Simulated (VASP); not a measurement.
# Al2O3 (R-3c) in VASP: single point with PBE

Aim: the single point of Al2O3 with PBE.

Everything below comes from runs of VASP 6.6.1. Logs are shortened: lines on timing, memory, paths and dates and some standing lists are left out, and cuts for length are marked.

**Experimental background.**

From “Multi-petahertz electron interference in Cr:Al2O3 solid-state material”, 2018, pmc:5906618, for a bulk crystal of Al2O3: band gap 8.7 eV (optical).

The results are compared with them further down.

## (1) The cell of the first run

It takes space group R-3c (No. 167, trigonal). Conventional cell: a = 4.809 Å, b = 4.809 Å, c = 13.124 Å, α = 90.00°, β = 90.00°, γ = 120.00°. Al (site symmetry 3) has 6 O at 1.87 to 1.99 Å within 2.5 Å. O (site symmetry 2) has 4 Al at 1.87 to 1.99 Å and 12 O at 2.55 to 2.90 Å within 2.9 Å.

## (2) Single point, PBE

Contents of INCAR:

```
SYSTEM = Al2O3
PREC = Accurate ; ENCUT = 600
EDIFF = 1E-6 ; ISMEAR = 0
SIGMA = 0.02 ; LREAL = .FALSE.
LASPH = .TRUE. ; NELM = 120
ALGO = Normal ; ISIF = 2
LWAVE = .FALSE. ; LCHARG = .TRUE.
GGA = PE ; LELF = .TRUE.
LVHAR = .TRUE. ; NBANDS = 35
GGA_COMPAT = .FALSE.
```

Contents of KPOINTS:

```
regular mesh
0
G
  6 6 6
  0 0 0
```

Contents of POSCAR:

```
Al2O3
1.0
    2.4043599350      1.3881578557      4.3745266693
   -2.4043599350      1.3881578557      4.3745266693
    0.0000000000     -2.7763157114      4.3745266693
Al O
4 6
Direct
    0.3521474831      0.3521474831      0.3521474831
    0.1478525169      0.1478525169      0.1478525169
    0.6478525169      0.6478525169      0.6478525169
    0.8521474831      0.8521474831      0.8521474831
    0.5561746122      0.9438253878      0.2500000000
    0.2500000000      0.5561746122      0.9438253878
    0.9438253878      0.2500000000      0.5561746122
    0.4438253878      0.0561746122      0.7500000000
    0.7500000000      0.4438253878      0.0561746122
    0.0561746122      0.7500000000      0.4438253878
```

Potentials or basis: VASP PAW PBE potentials, release 64 (Al, O).

Run with:

```sh
> cat potpaw_PBE.64/Al/POTCAR potpaw_PBE.64/O/POTCAR > POTCAR
> mpirun -np 1 vasp_std > vasp.out
```

OUTCAR:

```text
SYSTEM = Al2O3
   PREC = Accurate
   ENCUT = 600
   EDIFF = 1E-6
   ISMEAR = 0
   LREAL = .FALSE.
   LASPH = .TRUE.
   NELM = 120
   ISIF = 2
   GGA = PE

 ion  position               nearest neighbor table
   1  0.352  0.352  0.352-   9 1.87   8 1.87  10 1.87   6 1.99   7 1.99   5 1.99   2 2.68   3 2.82
                             3 2.82   3 2.82   2 3.25   2 3.25   2 3.25
   2  0.148  0.148  0.148-  10 1.87   8 1.87   9 1.87   7 1.99   6 1.99   5 1.99   1 2.68   4 2.82
                             4 2.82   4 2.82   1 3.25   1 3.25   1 3.25
   3  0.648  0.648  0.648-   6 1.87   5 1.87   7 1.87   9 1.99  10 1.99   8 1.99   4 2.68   1 2.82
                             1 2.82   1 2.82   4 3.25   4 3.25   4 3.25
   4  0.852  0.852  0.852-   7 1.87   5 1.87   6 1.87  10 1.99   9 1.99   8 1.99   3 2.68   2 2.82
                             2 2.82   2 2.82   3 3.25   3 3.25   3 3.25
   5  0.556  0.944  0.250-   3 1.87   4 1.87   1 1.99   2 1.99
   6  0.250  0.556  0.944-   3 1.87   4 1.87   1 1.99   2 1.99
   7  0.944  0.250  0.556-   4 1.87   3 1.87   2 1.99   1 1.99
   8  0.444  0.056  0.750-   1 1.87   2 1.87   3 1.99   4 1.99
   9  0.750  0.444  0.056-   1 1.87   2 1.87   3 1.99   4 1.99
  10  0.056  0.750  0.444-   2 1.87   1 1.87   4 1.99   3 1.99

  LATTYP: Found a trigonal (rhomboedric) cell.
 ALAT       =     5.1811593789
 COS(alpha) =     0.5692998165

  Lattice vectors:

 A1 = (   2.4043599350,   1.3881578557,   4.3745266693)
 A2 = (  -2.4043599350,   1.3881578557,   4.3745266693)
 A3 = (   0.0000000000,  -2.7763157114,   4.3745266693)

Analysis of symmetry for initial positions (statically):
=====================================================================
 Subroutine PRICEL returns:
 Original cell was already a primitive cell.

 Routine SETGRP: Setting up the symmetry group for a
 trigonal (rhombohedral) supercell.

 Subroutine GETGRP returns: Found 12 space group operations
 (whereof  6 operations were pure point group operations)
 out of a pool of 12 trial point group operations.

The static configuration has the point symmetry S_6 .
 The point group associated with its full space group is D_3d.

Analysis of symmetry for dynamics (positions and initial velocities):
=====================================================================
 Subroutine PRICEL returns:
 Original cell was already a primitive cell.

 Routine SETGRP: Setting up the symmetry group for a
 trigonal (rhombohedral) supercell.

 Subroutine GETGRP returns: Found 12 space group operations
 (whereof  6 operations were pure point group operations)
 out of a pool of 12 trial point group operations.

[... 129 lines left out ...]
   NUPDOWN=      -1.0000    fix difference up-down
   EMIN   =  10.00;   EMAX   =-10.00  energy-range for DOS
   EFERMI =   0.00;   METHOD = LEGACY
   ISMEAR =     0;   SIGMA  =   0.02  broadening in eV -4-tet -1-fermi 0-gaus
   EFERMI_NEDOS =   21; number of points for ismear=-14 and -15
   IALGO  =     38    algorithm
   IMIX   =      4    mixing-type and parameters
     AMIX     =   0.40;   BMIX     =  1.00
     AMIX_MAG =   1.60;   BMIX_MAG =  1.00
  volume/ion in A,a.u.               =       8.76        59.12
  Fermi-wavevector in a.u.,A,eV,Ry     =   1.339620  2.531515 24.416775  1.794582
  Thomas-Fermi vector in A             =   2.467998
   LORBIT       =      0    0 simple, 1 ext, 2 COOP (PROOUT), +10 PAW based schemes
   GGA     = PE    functional components
   LHFCALC =     F    Hartree Fock is set to
   AEXX    =    0.0000 exact exchange contribution
   IVDW    =     0    specifies the selected vdW correction
   LEPSILON=     F    determine dielectric tensor
   LRPA    =     F    only Hartree local field effects (RPA)
 non-spin polarized calculation
 Gauss-broadening in eV      SIGMA  =   0.02
  energy-cutoff  :      600.00
  volume of cell :       87.60
 maximum number of plane-waves:      2964
 NGX is ok and might be reduce to    42

 number of electron      47.9999999 magnetization

 Free energy of the ion-electron system (eV)
  ---------------------------------------------------
  ext. energy  EPLUGINS =         0.00000000
  ---------------------------------------------------
  free energy    TOTEN  =       -74.83229500 eV

  energy without entropy =      -74.83229500  energy(sigma->0) =      -74.83229500

 E-fermi :   5.9417     XC(G=0): -11.5378

 val. band max:        5.7969586066   @ k =   0.0000   0.0000   0.0000
 cond. band min:      11.6452966088   @ k =   0.0000   0.0000   0.0000
 fundamental gap:      5.8483380022
 Fermi energy:         5.9417416045

 k-point     1 :       0.0000    0.0000    0.0000
  band No.  band energies     occupation
      1     -13.2152      2.00000
      2     -10.9951      2.00000
      3     -10.7322      2.00000
      4     -10.7322      2.00000
      5     -10.4261      2.00000
      6     -10.4261      2.00000
[... 901 lines left out ...]
     34      19.0014      0.00000
     35      19.1057      0.00000

 [... further k-points ...]

------------------------ aborting loop because EDIFF is reached ----------------------------------------

  FORCE on cell =-STRESS in cart. coord.  units (eV):
  Direction    XX          YY          ZZ          XY          YZ          ZX
  --------------------------------------------------------------------------------------
  -------------------------------------------------------------------------------------
  Total       -0.2526101     -0.2526101     -0.2691776      0.0000000     -0.0000000     -0.0000000
  in kB       -4.6199853     -4.6199853     -4.9229889      0.0000000     -0.0000000     -0.0000000
  external PRESSURE =      -4.7209865 kB  Pullay stress =       0.0000000 kB

 VOLUME and BASIS-vectors are now :
 -----------------------------------------------------------------------------
  energy-cutoff  :      600.00
  volume of cell :       87.60
      direct lattice vectors                 reciprocal lattice vectors
     2.404359935  1.388157856  4.374526669     0.207955553  0.120063195  0.076198720
    -2.404359935  1.388157856  4.374526669    -0.207955553  0.120063195  0.076198720
     0.000000000 -2.776315711  4.374526669     0.000000000 -0.240126389  0.076198720

 POSITION                                       TOTAL-FORCE (eV/Angst)
 -----------------------------------------------------------------------------------
      0.00000      0.00000      4.62144         0.000000      0.000000      0.002981
      0.00000      0.00000      1.94035         0.000000      0.000000     -0.002981
      0.00000      0.00000      8.50214         0.000000      0.000000     -0.002981
      0.00000      0.00000     11.18323         0.000000      0.000000      0.002981
     -0.93205      1.38816      7.65542        -0.001931     -0.000000      0.000000
     -0.73615     -1.50126      7.65542         0.000966     -0.001672      0.000000
      1.66821      0.11310      7.65542         0.000966      0.001672      0.000000
      0.93205     -1.38816      5.46816         0.001931     -0.000000      0.000000
      0.73615      1.50126      5.46816        -0.000966      0.001672      0.000000
     -1.66821     -0.11310      5.46816        -0.000966     -0.001672      0.000000
 -----------------------------------------------------------------------------------
    total drift:                                0.000000     -0.000000     -0.000000

  FREE ENERGIE OF THE ION-ELECTRON SYSTEM (eV)
  ---------------------------------------------------
  free  energy   TOTEN  =       -74.8322950025 eV

  energy  without entropy=      -74.8322950025  energy(sigma->0) =      -74.83229500
```

stdout:

```text
POSCAR found type information on POSCAR AlO
 POSCAR found :  2 types and      10 ions
 scaLAPACK will be used
 LDA part: xc-table for (Slater+PW92), standard interpolation
 POSCAR, INCAR and KPOINTS ok, starting setup
 FFT: planning ... GRIDC
 FFT: planning ... GRID_SOFT
 FFT: planning ... GRID
 WAVECAR not read
 entering main loop
```

Wall time 2.6 min (1 thread of Intel Xeon 8481C, shared host); peak memory 0.29 GiB.

What came out:

```
Free energy            : -74.8323 eV
Pressure               : -0.5 GPa
Band gap on the k mesh : 5.85 eV
```

Forces in eV/Å, atoms in the order of the input:
```
Al   0.000  0.000  0.003
Al   0.000  0.000 -0.003
Al   0.000  0.000 -0.003
Al   0.000  0.000  0.003
O   -0.002  0.000  0.000
O    0.001 -0.002  0.000
O    0.001  0.002  0.000
O    0.002  0.000  0.000
O   -0.001  0.002  0.000
O   -0.001 -0.002  0.000
```

## (3) How close it comes

Step 2. A measured gap of Al2O3 is 8.7 eV (optical; quoted in “Multi-petahertz electron interference in Cr:Al2O3 solid-state material”, 2018, pmc:5906618); the calculated 5.85 eV misses it by -2.85 eV. The value is that of PBE, without temperature or zero-point motion. Semilocal functionals fall short of measured gaps as a rule.
